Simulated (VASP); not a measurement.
Here is a VASP 6.6.1 calculation.

INCAR

```
SYSTEM = Ca2ZrN2
ALGO     = Normal         ! electronic algorithm
EDIFF    = 1E-6           ! SCF threshold, eV
EDIFFG   = -0.08          ! ionic threshold
ENCUT    = 600            ! plane-wave cutoff, eV
GGA      = PE             ! functional
IBRION   = 2              ! ionic algorithm
ISIF     = 3              ! what is computed and relaxed
ISMEAR   = 0              ! smearing method
LASPH    = .True.         ! aspherical terms in the spheres
LCHARG   = .False.        ! write CHGCAR
LREAL    = .False.        ! projectors in reciprocal space
LWAVE    = .False.        ! write WAVECAR
NELM     = 100            ! most SCF steps
NSW      = 36             ! ionic steps
PREC     = Accurate       ! precision mode
SIGMA    = 0.15           ! smearing width, eV
```

KPOINTS

```
k-points
0
Gamma
  4 4 4
  0 0 0
```

POSCAR

```
Ca2ZrN2
1.0
   -1.6950000000      2.1650000000      5.5600000000
    1.6950000000     -2.1650000000      5.5600000000
    1.6950000000      2.1650000000     -5.5600000000
Ca Zr N
2 1 2
Direct
    0.7860000000      0.2860000000      0.5000000000
    0.2140000000      0.7140000000      0.5000000000
    0.5000000000      0.0000000000      0.5000000000
    0.3560000000      0.3560000000      0.0000000000
    0.6440000000      0.6440000000      0.0000000000
```

Potentials or basis: VASP PAW PBE potentials, release 64 (Ca_sv, Zr_sv, N).

Run with:

```bash
$ cat potpaw_PBE.64/Ca_sv/POTCAR potpaw_PBE.64/Zr_sv/POTCAR potpaw_PBE.64/N/POTCAR > POTCAR
$ mpirun -np 1 vasp_std > vasp.out
```

Problem. Predict the band gap on the k mesh.

Solution. Zero (bands 21 and 22 overlap by 0.58 eV).

Problem. Predict the space group after relaxing (to 0.1 Å).

Solution. Immm (No. 71).

Final structure:
```
Ca Zr N
1.0
    -1.65230    2.54864    5.16092
     1.65230   -2.54864    5.16092
     1.65230    2.54864   -5.16092
Ca Zr N
2 1 2
Direct
  0.82089 0.32089 0.50000
  0.17911 0.67911 0.50000
  0.50000 0.00000 0.50000
  0.35489 0.35489 0.00000
  0.64511 0.64511 0.00000
```

Caveat: the k points lie up to 0.50 Å⁻¹ apart in the final cell, too coarse for converged energies and pressures of a metal.

Time and hardware: the PBE cell relaxation behind this (5 atoms in its input) took 11 min of wall time on one MPI rank of virtual AMD Turin. The host was shared with other jobs, which can slow a run.
